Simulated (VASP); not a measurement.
# PPt (P-6m2) in VASP: notebook

The runs below take PPt through single point, relaxation of cell and atoms, with PBE.

Everything below comes from runs of VASP 6.6.1. Logs are shortened: lines on timing, memory, paths and dates and some standing lists are left out, and cuts for length are marked.

## Step 1: The cell of the first run

It takes space group P-6m2 (No. 187, hexagonal). The conventional cell has a = 3.571 Å, b = 3.571 Å, c = 2.977 Å, α = 90.00°, β = 90.00°, γ = 120.00°. P (site symmetry -6m2) has 6 Pt at 2.54 Å and 2 P at 2.98 Å within 3.4 Å. Within 3.4 Å of Pt (site symmetry -6m2) lie 6 P at 2.54 Å and 2 Pt at 2.98 Å.

## Step 2: Single point, PBE

The input, INCAR:

```
  PREC = Accurate
  ENCUT = 500
  EDIFF = 1E-6
  ISMEAR = 0
  SIGMA = 0.1
  LREAL = F
  LASPH = T
  NELM = 120
  ALGO = Normal
  ISIF = 2
  LWAVE = F
  LCHARG = T
  GGA = PE
  LELF = T
  LVHAR = T
  NBANDS = 14
  GGA_COMPAT = F
```

The input, KPOINTS:

```
Automatic mesh
0
Gamma
  6 6 4
```

The input, POSCAR:

```
PPt
1.0
    3.5707777111      0.0000000000      0.0000000000
   -1.7853888556      3.0923842091      0.0000000000
    0.0000000000      0.0000000000      2.9769020189
P Pt
1 1
Direct
    0.6666666667      0.3333333333      0.0000000000
    0.0000000000      0.0000000000      0.5000000000
```

Potentials or basis: VASP PAW PBE potentials, release 64 (P, Pt).

Run with:

```sh
$ cat potpaw_PBE.64/P/POTCAR potpaw_PBE.64/Pt/POTCAR > POTCAR
$ mpirun -np 1 vasp_std > vasp.out
```

OUTCAR:

```text
PREC = Accurate
   ENCUT = 500
   EDIFF = 1E-6
   ISMEAR = 0
   LREAL = F
   LASPH = T
   NELM = 120
   ISIF = 2
   GGA = PE

 ion  position               nearest neighbor table
   1  0.667  0.333  0.000-   2 2.54   2 2.54   2 2.54   2 2.54   2 2.54   2 2.54
   2  0.000  0.000  0.500-   1 2.54   1 2.54   1 2.54   1 2.54   1 2.54   1 2.54

  LATTYP: Found a hexagonal cell.
 ALAT       =     3.5707777111
 C/A-ratio  =     0.8336844967

  Lattice vectors:

 A1 = (   3.5707777111,   0.0000000000,   0.0000000000)
 A2 = (  -1.7853888556,   3.0923842091,   0.0000000000)
 A3 = (   0.0000000000,   0.0000000000,   2.9769020189)

Analysis of symmetry for initial positions (statically):
=====================================================================
 Subroutine PRICEL returns:
 Original cell was already a primitive cell.

 Routine SETGRP: Setting up the symmetry group for a
 hexagonal supercell.

 Subroutine GETGRP returns: Found 12 space group operations
 (whereof 12 operations were pure point group operations)
 out of a pool of 24 trial point group operations.

The static configuration has the point symmetry D_3h.

Analysis of symmetry for dynamics (positions and initial velocities):
=====================================================================
 Subroutine PRICEL returns:
 Original cell was already a primitive cell.

 Routine SETGRP: Setting up the symmetry group for a
 hexagonal supercell.

 Subroutine GETGRP returns: Found 12 space group operations
 (whereof 12 operations were pure point group operations)
 out of a pool of 24 trial point group operations.

The dynamic configuration has the point symmetry D_3h.

 Subroutine INISYM returns: Found 12 space group operations
 (whereof 12 operations are pure point group operations),
 and found     1 'primitive' translations

----------------------------------------------------------------------------------------

                                     Primitive cell

  volume of cell :      32.8716

  direct lattice vectors                    reciprocal lattice vectors
     3.570777711  0.000000000  0.000000000     0.280051037  0.161687541  0.000000000
    -1.785388856  3.092384209  0.000000000     0.000000000  0.323375083  0.000000000
     0.000000000  0.000000000  2.976902019     0.000000000  0.000000000  0.335919689

  length of vectors
     3.570777711  3.570777711  2.976902019     0.323375083  0.323375083  0.335919689

  position of ions in fractional coordinates (direct lattice)
     0.666666667  0.333333333  0.000000000
     0.000000000  0.000000000  0.500000000

  ion indices of the primitive-cell ions
   primitive index   ion index
                 1           1
                 2           2

----------------------------------------------------------------------------------------

 KPOINTS: Automatic mesh

Automatic generation of k-mesh.
 Grid dimensions read from file:
 generate k-points for:    6    6    4

 Generating k-lattice:

  Cartesian coordinates                     Fractional coordinates (reciprocal lattice)
     0.046675173  0.026947924  0.000000000     0.166666667  0.000000000  0.000000000
     0.000000000  0.053895847  0.000000000     0.000000000  0.166666667  0.000000000
     0.000000000  0.000000000  0.083979922     0.000000000  0.000000000  0.250000000

  Length of vectors
     0.053895847  0.053895847  0.083979922

  Shift w.r.t. Gamma in fractional coordinates (k-lattice)
     0.000000000  0.000000000  0.000000000

 Subroutine IBZKPT returns following result:
 ===========================================

 Found     21 irreducible k-points:

 Following reciprocal coordinates:
            Coordinates               Weight
  0.000000  0.000000  0.000000      1.000000
  0.166667  0.000000  0.000000      6.000000
  0.333333  0.000000  0.000000      6.000000
  0.500000  0.000000  0.000000      3.000000
  0.166667  0.166667  0.000000      6.000000
  0.333333  0.166667  0.000000     12.000000
[... 13 lines left out ...]
  0.333333  0.166667  0.500000     12.000000
  0.333333  0.333333  0.500000      2.000000
   k-points           NKPTS =     21   k-points in BZ     NKDIM =     21   number of bands    NBANDS=     14
   number of dos      NEDOS =    301   number of ions     NIONS =      2
   total plane-waves  NPLWV =  18816
   dimension x,y,z NGX =    28 NGY =   28 NGZ =   24
   dimension x,y,z NGXF=    56 NGYF=   56 NGZF=   48
   ions per type =               1   1
   NGX,Y,Z   is equivalent  to a cutoff of  13.04, 13.04, 13.40 a.u.
   NGXF,Y,Z  is equivalent  to a cutoff of  26.07, 26.07, 26.81 a.u.
 SYSTEM =  unknown system
   PREC   = accura    normal or accurate (medium, high low for compatibility)
   ISTART =      0    job   : 0-new  1-cont  2-samecut
   ICHARG =      2    charge: 1-file 2-atom 10-const
   ISPIN  =      1    spin polarized calculation?
   LNONCOLLINEAR =      F non collinear calculations
   LSORBIT =      F    spin-orbit coupling
   LASPH  =      T    aspherical Exc in radial PAW
   ENCUT  =  500.0 eV  36.75 Ry    6.06 a.u.   6.51  6.51  5.43*2*pi/ulx,y,z
   NELM   =    120;   NELMIN=  2; NELMDL= -5     # of ELM steps
   EDIFF  = 0.1E-05   stopping-criterion for ELM
   LREAL  =      F    real-space projection
   EDIFFG = 0.1E-04   stopping-criterion for IOM
   NSW    =      0    number of steps for IOM
   IBRION =     -1    ionic relax: 0-MD 1-quasi-New 2-CG
   NFREE  =      0    steps in history (QN), initial steepest desc. (CG)
   ISIF   =      2    stress and relaxation
   ISYM   =      2    0-nonsym 1-usesym 2-fastsym
   POTIM  = 0.5000    time-step for ionic-motion
   TEBEG  =    0.0;   TEEND  =   0.0 temperature during run
   PSTRESS=    0.0 pullay stress
   NELECT =      15.0000    total number of electrons
   NUPDOWN=      -1.0000    fix difference up-down
   EMIN   =  10.00;   EMAX   =-10.00  energy-range for DOS
   EFERMI =   0.00;   METHOD = LEGACY
   ISMEAR =     0;   SIGMA  =   0.10  broadening in eV -4-tet -1-fermi 0-gaus
   EFERMI_NEDOS =   21; number of points for ismear=-14 and -15
   IALGO  =     38    algorithm
   IMIX   =      4    mixing-type and parameters
     AMIX     =   0.40;   BMIX     =  1.00
     AMIX_MAG =   1.60;   BMIX_MAG =  1.00
  volume/ion in A,a.u.               =      16.44       110.91
  Fermi-wavevector in a.u.,A,eV,Ry     =   1.260371  2.381755 21.613323  1.588534
  Thomas-Fermi vector in A             =   2.393884
   LORBIT       =      0    0 simple, 1 ext, 2 COOP (PROOUT), +10 PAW based schemes
   GGA     = PE    functional components
   LHFCALC =     F    Hartree Fock is set to
   AEXX    =    0.0000 exact exchange contribution
   IVDW    =     0    specifies the selected vdW correction
   LEPSILON=     F    determine dielectric tensor
   LRPA    =     F    only Hartree local field effects (RPA)
 non-spin polarized calculation
 Gauss-broadening in eV      SIGMA  =   0.10
  energy-cutoff  :      500.00
  volume of cell :       32.87
 maximum number of plane-waves:       859
 NGX is ok and might be reduce to    28
   NGX = 13   NGY = 13   NGZ = 11

 number of electron      15.0000000 magnetization

 Free energy of the ion-electron system (eV)
  ---------------------------------------------------
  ext. energy  EPLUGINS =         0.00000000
  ---------------------------------------------------
  free energy    TOTEN  =       -11.42839863 eV

  energy without entropy =      -11.41966968  energy(sigma->0) =      -11.42403415

 E-fermi :   9.2288     XC(G=0): -11.7630

 val. band max:        9.2057948976   @ k =   0.1667   0.1667   0.2500
 cond. band min:       9.3061029459   @ k =   0.1667   0.0000   0.0000
 fundamental gap:      0.1003080484
 Fermi energy:         9.2287518149

 k-point     1 :       0.0000    0.0000    0.0000
  band No.  band energies     occupation
      1      -4.6539      2.00000
      2       3.8624      2.00000
      3       4.0584      2.00000
      4       4.0584      2.00000
      5       6.6218      2.00000
      6       6.6218      2.00000
      7      10.1775      0.00000
      8      11.0949      0.00000
      9      11.0949      0.00000
     10      12.0689      0.00000
     11      16.1544      0.00000
     12      16.1544      0.00000
     13      16.9556      0.00000
     14      22.8137      0.00000

 k-point     2 :       0.1667    0.0000    0.0000
  band No.  band energies     occupation
      1      -4.2970      2.00000
      2       3.2243      2.00000
      3       4.2722      2.00000
      4       4.3444      2.00000
      5       6.1862      2.00000
      6       6.5716      2.00000
      7       9.3061      0.27399
      8      10.2228      0.00000
      9      10.9556      0.00000
     10      13.4363      0.00000
     11      15.9673      0.00000
     12      17.4269      0.00000
     13      17.8527      0.00000
     14      22.3391      0.00000

 k-point     3 :       0.3333    0.0000    0.0000
  band No.  band energies     occupation
      1      -3.4033      2.00000
      2       2.1009      2.00000
      3       4.4170      2.00000
      4       5.1005      2.00000
      5       5.5772      2.00000
      6       6.4735      2.00000
      7       7.4889      2.00000
      8       8.7344      2.00000
      9      12.3420      0.00000
     10      13.9314      0.00000
     11      17.2894      0.00000
     12      18.2558      0.00000
     13      20.0053      0.00000
     14      20.8381      0.00000

 k-point     4 :       0.5000    0.0000    0.0000
  band No.  band energies     occupation
      1      -2.7821      2.00000
      2       1.4130      2.00000
      3       4.3688      2.00000
      4       5.3393      2.00000
      5       5.7203      2.00000
      6       6.4255      2.00000
      7       6.9240      2.00000
      8       7.8526      2.00000
      9      13.0317      0.00000
     10      13.9574      0.00000
     11      16.8040      0.00000
     12      20.2636      0.00000
     13      20.2979      0.00000
     14      21.8756      0.00000

 k-point     5 :       0.1667    0.1667    0.0000
  band No.  band energies     occupation
      1      -3.6620      2.00000
      2       2.4594      2.00000
      3       4.3948      2.00000
      4       4.8360      2.00000
      5       5.7433      2.00000
      6       6.4517      2.00000
      7       7.8586      2.00000
      8       8.8850      2.00000
      9      12.0250      0.00000
     10      15.0273      0.00000
     11      16.1048      0.00000
[... 225 lines left out ...]
 k-point    19 :       0.1667    0.1667    0.5000
  band No.  band energies     occupation
      1      -1.4708      2.00000
      2       1.9401      2.00000
      3       3.3986      2.00000
      4       4.6199      2.00000
      5       5.3199      2.00000
      6       6.2719      2.00000
      7       8.6042      2.00000
      8       9.3396      0.11687
      9      12.1239      0.00000
     10      13.2538      0.00000
     11      15.4440      0.00000
     12      16.4713      0.00000
     13      19.8483      0.00000
     14      20.8538      0.00000

 k-point    20 :       0.3333    0.1667    0.5000
  band No.  band energies     occupation
      1      -1.3597      2.00000
      2       2.5081      2.00000
      3       2.7927      2.00000
      4       5.0262      2.00000
      5       5.8916      2.00000
      6       7.0970      2.00000
      7       8.3363      2.00000
      8       8.8919      2.00000
      9      10.8173      0.00000
     10      12.4564      0.00000
     11      13.5930      0.00000
     12      16.1731      0.00000
     13      20.6164      0.00000
     14      22.0776      0.00000

 k-point    21 :       0.3333    0.3333    0.5000
  band No.  band energies     occupation
      1      -1.2792      2.00000
      2       2.3286      2.00000
      3       2.7305      2.00000
      4       5.7576      2.00000
      5       6.0868      2.00000
      6       7.0850      2.00000
      7       8.3000      2.00000
      8       9.1334      1.82267
      9      10.4811      0.00000
     10      11.5629      0.00000
     11      12.2262      0.00000
     12      18.2659      0.00000
     13      18.6495      0.00000
     14      25.2506      0.00000

------------------------ aborting loop because EDIFF is reached ----------------------------------------

  FORCE on cell =-STRESS in cart. coord.  units (eV):
  Direction    XX          YY          ZZ          XY          YZ          ZX
  --------------------------------------------------------------------------------------
  -------------------------------------------------------------------------------------
  Total       -0.0140376     -0.0140376     -0.0388233      0.0000000     -0.0000000      0.0000000
  in kB       -0.6841972     -0.6841972     -1.8922667      0.0000000     -0.0000000      0.0000000
  external PRESSURE =      -1.0868871 kB  Pullay stress =       0.0000000 kB

 VOLUME and BASIS-vectors are now :
 -----------------------------------------------------------------------------
  energy-cutoff  :      500.00
  volume of cell :       32.87
      direct lattice vectors                 reciprocal lattice vectors
     3.570777711  0.000000000  0.000000000     0.280051037  0.161687541  0.000000000
    -1.785388856  3.092384209  0.000000000     0.000000000  0.323375083  0.000000000
     0.000000000  0.000000000  2.976902019     0.000000000  0.000000000  0.335919689

 POSITION                                       TOTAL-FORCE (eV/Angst)
 -----------------------------------------------------------------------------------
      1.78539      1.03079      0.00000         0.000000      0.000000      0.000000
      0.00000      0.00000      1.48845        -0.000000      0.000000      0.000000
 -----------------------------------------------------------------------------------
    total drift:                               -0.000000      0.000000      0.000000

  FREE ENERGIE OF THE ION-ELECTRON SYSTEM (eV)
  ---------------------------------------------------
  free  energy   TOTEN  =       -11.4283986255 eV

  energy  without entropy=      -11.4196696816  energy(sigma->0) =      -11.42403415
```

Run time: 6.9 s. Hardware: 1 thread of Intel Xeon 8481C, shared host; peak memory 0.15 GiB.

Results:

* Free energy: -11.4284 eV
* Pressure: -0.1 GPa
* Band gap on the k mesh: zero (an odd number of electrons rules out a gap without spin polarisation)

Stress tensor (GPa, compression positive):
```
-0.07  0.00  0.00
 0.00 -0.07  0.00
 0.00  0.00 -0.19
```

Caveat: the k points lie up to 0.53 Å⁻¹ apart, too coarse for converged energies and pressures of a metal; spin-orbit coupling is left out, which moves the levels of the heavy elements; an odd number of electrons without spin polarisation forces a metal; a magnetic or distorted state may lie lower.

## Step 3: Relaxation of cell and atoms, PBE

This run uses another cell than the first one, of 19.71 Å³/atom.

The input, INCAR:

```
PREC     = Accurate       # precision mode
ENCUT    = 500            # plane-wave cutoff, eV
EDIFF    = 1E-7           # SCF threshold, eV
ISMEAR   = 0              # smearing method
SIGMA    = 0.1            # smearing width, eV
LREAL    = F              # projectors in reciprocal space
LASPH    = T              # aspherical terms in the spheres
NELM     = 120            # most SCF steps
ALGO     = Normal         # electronic algorithm
ISIF     = 3              # what is computed and relaxed
LWAVE    = F              # write WAVECAR
LCHARG   = F              # write CHGCAR
GGA      = PE             # functional
IBRION   = 2              # ionic algorithm
NSW      = 90             # ionic steps
EDIFFG   = -0.04          # ionic threshold
GGA_COMPAT= F            
NELMIN   = 4
```

The input, KPOINTS:

```
regular mesh
0
Gamma
  6 6 4
```

The input, POSCAR:

```
PPt
1.0
    3.1192960898      0.0000000000      0.0000000000
   -1.5596480449      2.7013896557      0.0000000000
    0.0000000000      0.0000000000      4.6772548316
P Pt
1 1
Direct
    0.6666666667      0.3333333333      0.0000000000
    0.0000000000      0.0000000000      0.5000000000
```

Potentials or basis: VASP PAW PBE potentials, release 64 (P, Pt).

Run with:

```sh
$ cat potpaw_PBE.64/P/POTCAR potpaw_PBE.64/Pt/POTCAR > POTCAR
$ mpirun -np 1 vasp_std > vasp.out
```

It took 2.7 min on 1 thread of Intel Xeon (Emerald Rapids), shared host; peak memory 0.17 GiB.

The run converged. Its results:

* Free energy: -11.4283 eV
* Relaxed volume: 16.43 Å³/atom
* Relaxed cell: a = 3.570 Å, b = 3.570 Å, c = 2.977 Å, α = 90.00°, β = 90.00°, γ = 120.00°
* Space group after relaxing (to 0.1 Å): P-6m2 (No. 187)
* Energy gained by relaxing: 641.9 meV/atom
* Ionic steps: 22
* Pressure after relaxing: -0.1 GPa
* Band gap on the k mesh: zero (an odd number of electrons rules out a gap without spin polarisation)

Stress tensor (GPa, compression positive):
```
-0.03  0.00  0.00
 0.00 -0.03  0.00
 0.00  0.00 -0.11
```

The path:
| step | energy change (eV) | largest force (eV/Å) | pressure (GPa) | volume (Å³) |
| --- | --- | --- | --- | --- |
| 1 | 0.0000 | 0.0000 | -23.30 | 39.41 |
| 2 | -0.2755 | 0.0000 | 49.07 | 25.20 |
| 3 | -0.8994 | 0.0000 | -0.93 | 30.38 |
| 4 | -0.9011 | 0.0000 | 0.27 | 30.16 |
| 5 | -0.9012 | 0.0000 | 1.24 | 29.99 |
| 6 | -0.9497 | 0.0000 | 2.36 | 29.98 |
| 7 | -0.9708 | 0.0000 | 4.20 | 29.93 |
| 8 | -1.0036 | 0.0000 | 8.16 | 29.75 |
| 9 | -1.0109 | 0.0000 | 18.72 | 28.98 |
| 10 | -1.0216 | 0.0000 | 18.13 | 29.07 |
| 11 | -1.0508 | 0.0000 | 16.58 | 29.33 |
| 12 | -1.1062 | 0.0000 | 15.34 | 29.82 |
| 13 | -1.2033 | 0.0000 | 11.49 | 30.70 |
| 14 | -1.2079 | 0.0000 | 7.26 | 32.01 |
| 15 | -1.2250 | 0.0000 | 7.53 | 31.74 |
| 16 | -1.2231 | 0.0000 | 7.39 | 31.79 |
| 17 | -1.2180 | 0.0000 | 7.23 | 31.90 |
| 18 | -1.2347 | 0.0000 | 5.73 | 32.08 |
| 19 | -1.2755 | 0.0000 | 2.05 | 32.57 |
| 20 | -1.2551 | 0.0000 | -3.71 | 33.39 |
| 21 | -1.2830 | 0.0000 | -0.58 | 32.93 |
| 22 | -1.2837 | 0.0000 | -0.06 | 32.86 |

Final structure:
```
CELL_PARAMETERS angstrom
3.56966 0.00000 0.00000
-1.78483 3.09142 0.00000
0.00000 0.00000 2.97743
ATOMIC_POSITIONS crystal
P 0.66667 0.33333 0.00000
Pt 0.00000 0.00000 0.50000
```

Levels at points of the mesh, in eV from the Fermi level:
```
           k point  band 3  band 4  band 5  band 6  band 7  band 8  band 9  band 10  band 11
(0.00, 0.00, 0.00)   -5.17   -5.17   -2.61   -2.61    0.94    1.87    1.87     2.84     6.93
(0.50, 0.00, 0.00)   -4.86   -3.90   -3.51   -2.81   -2.30   -1.38    3.80     4.73     7.57
(0.00, 0.00, 0.50)   -5.02   -5.02   -3.80   -3.80   -0.61    1.67    1.67     6.43     6.97
(0.50, 0.00, 0.50)   -5.84   -5.08   -2.51   -2.24   -1.74    0.14    1.11     3.67     5.53
```

Caveat: the k points lie up to 0.53 Å⁻¹ apart in the final cell, too coarse for converged energies and pressures of a metal; the volume moved by over 15 % at a fixed basis, so the end points are rough; spin-orbit coupling is left out, which moves the levels of the heavy elements; an odd number of electrons without spin polarisation forces a metal; a magnetic or distorted state may lie lower.

The gap in the log of VASP goes by the Fermi energy; the results here count the filled bands.